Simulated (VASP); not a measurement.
# SiSnHCl in VASP: single point with HSE06

Aim: the single point of SiSnHCl with HSE06.

Program: VASP 6.6.1. These are calculated values, not measurements. Logs are shortened: lines on timing, memory, paths and dates and some standing lists are left out, and cuts for length are marked.

**1. The cell of the first run**

The cell holds a slab with vacuum, 4 atoms: a = 4.319 Å, b = 4.319 Å, c = 32.853 Å, α = 90.00°, β = 90.00°, γ = 120.00°.

**2. Single point, HSE06**

File POSCAR:

```
SiSnHCl
1.0
    4.3187960637      0.0000000000      0.0000000000
   -2.1593980319      3.7401871049      0.0000000000
    0.0000000000      0.0000000000     32.8530666640
Si Sn H Cl
1 1 1 1
Direct
    0.3333333333      0.6666666667      0.3149075762
    0.6666666667      0.3333333333      0.2927012843
    0.3333333333      0.6666666667      0.3604919023
    0.6666666667      0.3333333333      0.2217729376
```

File INCAR.step1:

```
PREC = Accurate ; ENCUT = 400
EDIFF = 1E-5 ; ISMEAR = 0
SIGMA = 0.01 ; LREAL = F
LASPH = T ; NELM = 120
ALGO = Normal ; ISIF = 2
LWAVE = T ; LCHARG = F
LDIPOL = T ; IDIPOL = 3
DIPOL = 0.5 0.5 0.297 ; GGA = PE
NBANDS = 21 ; GGA_COMPAT = F
NELMDL = -8
```

File INCAR.step2:

```
PREC = Accurate ; ENCUT = 400
EDIFF = 1E-6 ; ISMEAR = 0
SIGMA = 0.01 ; LREAL = F
LASPH = T ; NELM = 120
ALGO = Normal ; ISIF = 2
LWAVE = F ; LCHARG = F
LDIPOL = T ; IDIPOL = 3
DIPOL = 0.5 0.5 0.297 ; GGA = PE
LHFCALC = T ; HFSCREEN = 0.2079
PRECFOCK = Normal ; ISTART = 1
NBANDS = 21 ; GGA_COMPAT = F
```

File KPOINTS:

```
Automatic mesh
0
Gamma
  6 6 1
```

Potentials or basis: VASP PAW PBE potentials, release 64 (Si, Sn_d, H, Cl).

The run is started by

```bash
cat potpaw_PBE.64/Si/POTCAR potpaw_PBE.64/Sn_d/POTCAR potpaw_PBE.64/H/POTCAR potpaw_PBE.64/Cl/POTCAR > POTCAR
cp INCAR.step1 INCAR
mpirun -np 1 vasp_std > vasp.out
cp INCAR.step2 INCAR
mpirun -np 1 vasp_std > vasp.out
```

OUTCAR:

```text
PREC = Accurate
   ENCUT = 400
   EDIFF = 1E-6
   ISMEAR = 0
   LREAL = F
   LASPH = T
   NELM = 120
   ISIF = 2
   GGA = PE
   LHFCALC = T
   HFSCREEN = 0.2079
   PRECFOCK = Normal
   ISTART = 1

 ion  position               nearest neighbor table
   1  0.333  0.667  0.315-   3 1.50   2 2.60   2 2.60   2 2.60
   2  0.667  0.333  0.293-   4 2.33   1 2.60   1 2.60   1 2.60
   3  0.333  0.667  0.360-   1 1.50
   4  0.667  0.333  0.222-   2 2.33

  LATTYP: Found a hexagonal cell.
 ALAT       =     4.3187960637
 C/A-ratio  =     7.6069965285

  Lattice vectors:

 A1 = (   4.3187960637,   0.0000000000,   0.0000000000)
 A2 = (  -2.1593980319,   3.7401871049,   0.0000000000)
 A3 = (   0.0000000000,   0.0000000000,  32.8530666640)

Analysis of symmetry for initial positions (statically):
=====================================================================
 Subroutine PRICEL returns:
 Original cell was already a primitive cell.

 Routine SETGRP: Setting up the symmetry group for a
 hexagonal supercell.

 Subroutine GETGRP returns: Found  6 space group operations
 (whereof  6 operations were pure point group operations)
 out of a pool of 24 trial point group operations.

The static configuration has the point symmetry C_3v.

Analysis of symmetry for dynamics (positions and initial velocities):
=====================================================================
 Subroutine PRICEL returns:
 Original cell was already a primitive cell.

 Routine SETGRP: Setting up the symmetry group for a
 hexagonal supercell.

 Subroutine GETGRP returns: Found  6 space group operations
 (whereof  6 operations were pure point group operations)
 out of a pool of 24 trial point group operations.

The dynamic configuration has the point symmetry C_3v.

 Subroutine INISYM returns: Found  6 space group operations
 (whereof  6 operations are pure point group operations),
 and found     1 'primitive' translations

----------------------------------------------------------------------------------------

                                     Primitive cell

  volume of cell :     530.6790

  direct lattice vectors                    reciprocal lattice vectors
     4.318796064  0.000000000  0.000000000     0.231546011  0.133683152  0.000000000
    -2.159398032  3.740187105  0.000000000     0.000000000  0.267366303  0.000000000
     0.000000000  0.000000000 32.853066664     0.000000000  0.000000000  0.030438559

  length of vectors
     4.318796064  4.318796064 32.853066664     0.267366303  0.267366303  0.030438559

  position of ions in fractional coordinates (direct lattice)
     0.333333333  0.666666667  0.314907576
     0.666666667  0.333333333  0.292701284
     0.333333333  0.666666667  0.360491902
     0.666666667  0.333333333  0.221772938

  ion indices of the primitive-cell ions
   primitive index   ion index
                 1           1
                 2           2
                 3           3
                 4           4

----------------------------------------------------------------------------------------

 KPOINTS: Automatic mesh

Automatic generation of k-mesh.
 Grid dimensions read from file:
 generate k-points for:    6    6    1

 Generating k-lattice:

  Cartesian coordinates                     Fractional coordinates (reciprocal lattice)
     0.038591002  0.022280525  0.000000000     0.166666667  0.000000000  0.000000000
     0.000000000  0.044561051  0.000000000     0.000000000  0.166666667  0.000000000
     0.000000000  0.000000000  0.030438559     0.000000000  0.000000000  1.000000000

  Length of vectors
     0.044561051  0.044561051  0.030438559

  Shift w.r.t. Gamma in fractional coordinates (k-lattice)
     0.000000000  0.000000000  0.000000000

 Subroutine IBZKPT returns following result:
 ===========================================

 Found      7 irreducible k-points:

 Following reciprocal coordinates:
            Coordinates               Weight
  0.000000  0.000000  0.000000      1.000000
  0.166667  0.000000  0.000000      6.000000
  0.333333  0.000000  0.000000      6.000000
  0.500000  0.000000  0.000000      3.000000
  0.166667  0.166667  0.000000      6.000000
  0.333333  0.166667  0.000000     12.000000
  0.333333  0.333333  0.000000      2.000000
   k-points           NKPTS =      7   k-points in BZ     NKDIM =     36   number of bands    NBANDS=     21
   number of dos      NEDOS =    301   number of ions     NIONS =      4
   total plane-waves  NPLWV = 169344
   dimension x,y,z NGX =    28 NGY =   28 NGZ =  216
   dimension x,y,z NGXF=    56 NGYF=   56 NGZF=  432
   ions per type =               1   1   1   1
   NGX,Y,Z   is equivalent  to a cutoff of  10.78, 10.78, 10.93 a.u.
   NGXF,Y,Z  is equivalent  to a cutoff of  21.56, 21.56, 21.86 a.u.
 SYSTEM =  unknown system
   PREC   = accura    normal or accurate (medium, high low for compatibility)
   ISTART =      1    job   : 0-new  1-cont  2-samecut
   ICHARG =      0    charge: 1-file 2-atom 10-const
   ISPIN  =      1    spin polarized calculation?
   LNONCOLLINEAR =      F non collinear calculations
   LSORBIT =      F    spin-orbit coupling
   LASPH  =      T    aspherical Exc in radial PAW
   ENCUT  =  400.0 eV  29.40 Ry    5.42 a.u.   7.04  7.04 53.58*2*pi/ulx,y,z
   NELM   =    120;   NELMIN=  2; NELMDL=  0     # of ELM steps
   EDIFF  = 0.1E-05   stopping-criterion for ELM
   LREAL  =      F    real-space projection
   EDIFFG = 0.1E-04   stopping-criterion for IOM
   NSW    =      0    number of steps for IOM
   IBRION =     -1    ionic relax: 0-MD 1-quasi-New 2-CG
   NFREE  =      0    steps in history (QN), initial steepest desc. (CG)
   ISIF   =      2    stress and relaxation
   ISYM   =      3    0-nonsym 1-usesym 2-fastsym
   POTIM  = 0.5000    time-step for ionic-motion
   TEBEG  =    0.0;   TEEND  =   0.0 temperature during run
   PSTRESS=    0.0 pullay stress
   NELECT =      26.0000    total number of electrons
   NUPDOWN=      -1.0000    fix difference up-down
   EMIN   =  10.00;   EMAX   =-10.00  energy-range for DOS
   EFERMI =   0.00;   METHOD = LEGACY
   ISMEAR =     0;   SIGMA  =   0.01  broadening in eV -4-tet -1-fermi 0-gaus
   EFERMI_NEDOS =   21; number of points for ismear=-14 and -15
   IALGO  =     38    algorithm
   IMIX   =      1    mixing-type and parameters
     AMIX     =   0.40;   BMIX     =  1.00
     AMIX_MAG =   1.60;   BMIX_MAG =  1.00
  volume/ion in A,a.u.               =     132.67       895.30
  Fermi-wavevector in a.u.,A,eV,Ry     =   0.599039  1.132020  4.882424  0.358848
  Thomas-Fermi vector in A             =   1.650371
   LORBIT       =      0    0 simple, 1 ext, 2 COOP (PROOUT), +10 PAW based schemes
   GGA     = PE    functional components
   LHFCALC =     T    Hartree Fock is set to
   PRECFOCK=normal    Normal, Fast or Accurate (Low or Medium for compatibility)
   ENCUT4O =  -1.0   cutoff for four orbital integrals eV
   NKREDX  =     1    reduce k-point grid by
   NKREDY  =     1    reduce k-point grid by
   NKREDZ  =     1    reduce k-point grid by
   AEXX    =    0.2500 exact exchange contribution
   HFSCREEN=    0.2079 screening length (either q_TF or 0.3 A-1)
   HFSCREENC=   0.2079 screening length for correlation (either q_TF or 0.3 A-1)
   ENCUTFOCK=  -1.0 apply spherical cutoff to Coloumb kernel
   IVDW    =     0    specifies the selected vdW correction
   LEPSILON=     F    determine dielectric tensor
   LRPA    =     F    only Hartree local field effects (RPA)
 non-spin polarized calculation
 Gauss-broadening in eV      SIGMA  =   0.01
  energy-cutoff  :      400.00
  volume of cell :      530.68
 maximum number of plane-waves:      9675
  NGX = 24; NGY = 24; NGZ =168

 number of electron      25.9999984 magnetization

 dipolmoment           0.000000      0.000000     -0.183719 electrons x Angstroem

 Free energy of the ion-electron system (eV)
  ---------------------------------------------------
  ext. energy  EPLUGINS =         0.00000000
  ---------------------------------------------------
  free energy    TOTEN  =       -18.20218314 eV

  energy without entropy =      -18.20218314  energy(sigma->0) =      -18.20218314

 E-fermi :  -4.6631     XC(G=0):  -1.5724

 val. band max:       -4.7257261377   @ k =   0.0000   0.0000   0.0000
 cond. band min:      -3.0044569369   @ k =   0.0000   0.0000   0.0000
 fundamental gap:      1.7212692009
 Fermi energy:        -4.6631307481

 k-point     1 :       0.0000    0.0000    0.0000
  band No.  band energies     occupation
      1     -27.8358      2.00000
      2     -27.7050      2.00000
      3     -27.7050      2.00000
      4     -27.6664      2.00000
      5     -27.6664      2.00000
      6     -20.6076      2.00000
[... 13 lines left out ...]
     20       1.1725      0.00000
     21       2.0047      0.00000

 k-point     2 :       0.1667    0.0000    0.0000
  band No.  band energies     occupation
      1     -27.8332      2.00000
      2     -27.7068      2.00000
      3     -27.7035      2.00000
      4     -27.6671      2.00000
      5     -27.6638      2.00000
      6     -20.5816      2.00000
[... 13 lines left out ...]
     20       1.3875      0.00000
     21       2.1714      0.00000

 k-point     3 :       0.3333    0.0000    0.0000
  band No.  band energies     occupation
      1     -27.8282      2.00000
      2     -27.7105      2.00000
      3     -27.7013      2.00000
      4     -27.6683      2.00000
      5     -27.6578      2.00000
      6     -20.5291      2.00000
[... 13 lines left out ...]
     20       2.4101      0.00000
     21       2.9105      0.00000

 k-point     4 :       0.5000    0.0000    0.0000
  band No.  band energies     occupation
      1     -27.8257      2.00000
      2     -27.7123      2.00000
      3     -27.7005      2.00000
      4     -27.6689      2.00000
      5     -27.6545      2.00000
      6     -20.5026      2.00000
[... 13 lines left out ...]
     20       3.0897      0.00000
     21       3.1632      0.00000

 k-point     5 :       0.1667    0.1667    0.0000
  band No.  band energies     occupation
      1     -27.8294      2.00000
      2     -27.7092      2.00000
      3     -27.7022      2.00000
      4     -27.6673      2.00000
      5     -27.6602      2.00000
      6     -20.5423      2.00000
[... 13 lines left out ...]
     20       2.0257      0.00000
     21       2.4699      0.00000

 k-point     6 :       0.3333    0.1667    0.0000
  band No.  band energies     occupation
      1     -27.8254      2.00000
      2     -27.7113      2.00000
      3     -27.7015      2.00000
      4     -27.6669      2.00000
      5     -27.6568      2.00000
      6     -20.5028      2.00000
[... 13 lines left out ...]
     20       2.7542      0.00000
     21       3.2871      0.00000

 k-point     7 :       0.3333    0.3333    0.0000
  band No.  band energies     occupation
      1     -27.8239      2.00000
      2     -27.7110      2.00000
      3     -27.7024      2.00000
      4     -27.6637      2.00000
      5     -27.6589      2.00000
      6     -20.4898      2.00000
[... 13 lines left out ...]
     20       3.2974      0.00000
     21       3.6274      0.00000

------------------------ aborting loop because EDIFF is reached ----------------------------------------

 vacuum level on the upper side and lower side of the slab       (xc-potential included)        -1.012         1.010

  FORCE on cell =-STRESS in cart. coord.  units (eV):
  Direction    XX          YY          ZZ          XY          YZ          ZX
  --------------------------------------------------------------------------------------
  -------------------------------------------------------------------------------------
  Total       -0.1130146     -0.1130146     -0.3553726      0.0000000      0.0000000      0.0000000
  in kB       -0.3412034     -0.3412034     -1.0729082      0.0000000      0.0000000      0.0000000
  external PRESSURE =      -0.5851050 kB  Pullay stress =       0.0000000 kB

 VOLUME and BASIS-vectors are now :
 -----------------------------------------------------------------------------
  energy-cutoff  :      400.00
  volume of cell :      530.68
      direct lattice vectors                 reciprocal lattice vectors
     4.318796064  0.000000000  0.000000000     0.231546011  0.133683152  0.000000000
    -2.159398032  3.740187105  0.000000000     0.000000000  0.267366303  0.000000000
     0.000000000  0.000000000 32.853066664     0.000000000  0.000000000  0.030438559

 POSITION                                       TOTAL-FORCE (eV/Angst)
 -----------------------------------------------------------------------------------
     -0.00000      2.49346     10.34568        -0.000000     -0.000000      0.012215
      2.15940      1.24673      9.61613        -0.000000     -0.000000     -0.096309
     -0.00000      2.49346     11.84326        -0.000000      0.000000     -0.018195
      2.15940      1.24673      7.28592         0.000000      0.000000      0.102288
 -----------------------------------------------------------------------------------
    total drift:                               -0.000010      0.000007     -0.002293

  FREE ENERGIE OF THE ION-ELECTRON SYSTEM (eV)
  ---------------------------------------------------
  free  energy   TOTEN  =       -18.2021831387 eV

  energy  without entropy=      -18.2021831387  energy(sigma->0) =      -18.20218314

 vacuum level on the upper side and lower side of the slab         0.458         2.518
```

Wall time 87 min (1 thread of Intel Xeon 8259CL, shared host); peak memory 0.68 GiB.

Results:

```yaml
Free_energy: -18.2022 eV
Largest_force: 0.102 eV/Å
Band_gap_on_the_k_mesh: 1.72 eV
```

Forces in eV/Å, atoms in the order of the input:
```
Si   0.000  0.000  0.012
Sn   0.000  0.000 -0.096
H    0.000  0.000 -0.018
Cl   0.000  0.000  0.102
```

Caveat: the PAW data sets were made with another functional, which shifts forces and pressure a little; spin-orbit coupling is left out, which moves the levels of the heavy elements.
